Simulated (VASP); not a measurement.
Set up this calculation in VASP 6.6.1, as the native input.

```yaml
Task: single point
Functional: LDA
Potentials_or_basis: VASP PAW LDA potentials, release 64 (Ba_sv, Ti_sv, O)
Cutoff: 600 eV
k_mesh: 4 × 4 × 4
Occupations: gaussian, width 0.05 eV
Spin: no spin polarisation
Dipole_correction: no
Further_INCAR_settings: ALGO = Normal; EDIFF = 1e-06; NBANDS = 28
```

The structure of BaTiO3 lies in POSCAR:

```
BaTiO3
1.0
    4.0200000000      0.0000000000      0.0000000000
    0.0000000000      4.0200000000      0.0000000000
    0.0000000000      0.0000000000      4.0200000000
Ba Ti O
1 1 3
Direct
    0.0000000000      0.0000000000      0.0000000000
    0.5000000000      0.5000000000      0.5000000000
    0.5000000000      0.5000000000      0.0000000000
    0.5000000000      0.0000000000      0.5000000000
    0.0000000000      0.5000000000      0.5000000000
```

The input as run:

INCAR

```
ALGO = Normal
EDIFF = 1E-6
ENCUT = 600
GGA_COMPAT = False
ISIF = 2
ISMEAR = 0
LASPH = True
LCHARG = True
LELF = True
LREAL = False
LVHAR = True
LWAVE = False
NBANDS = 28
NELM = 120
PREC = Accurate
SIGMA = 0.05
```

KPOINTS

```
k-points
0
Gamma
  4 4 4
```

Potentials or basis: VASP PAW LDA potentials, release 64 (Ba_sv, Ti_sv, O).

The run is started by

```console
$ cat potpaw_LDA.64/Ba_sv/POTCAR potpaw_LDA.64/Ti_sv/POTCAR potpaw_LDA.64/O/POTCAR > POTCAR
$ mpirun -np 1 vasp_std > vasp.out
```

Results of the run:

```yaml
Pressure: -9.1 GPa
Band_gap_on_the_k_mesh: 1.61 eV (least direct gap 1.77 eV)
```

Caveat: the cell stands under tension; spin-orbit coupling is left out, which moves the levels of the heavy elements.

Wall time 30 s on 1 thread of Intel(R) Xeon(R) Processor (Emerald Rapids), with other jobs on the host, peak memory 0.17 GiB.
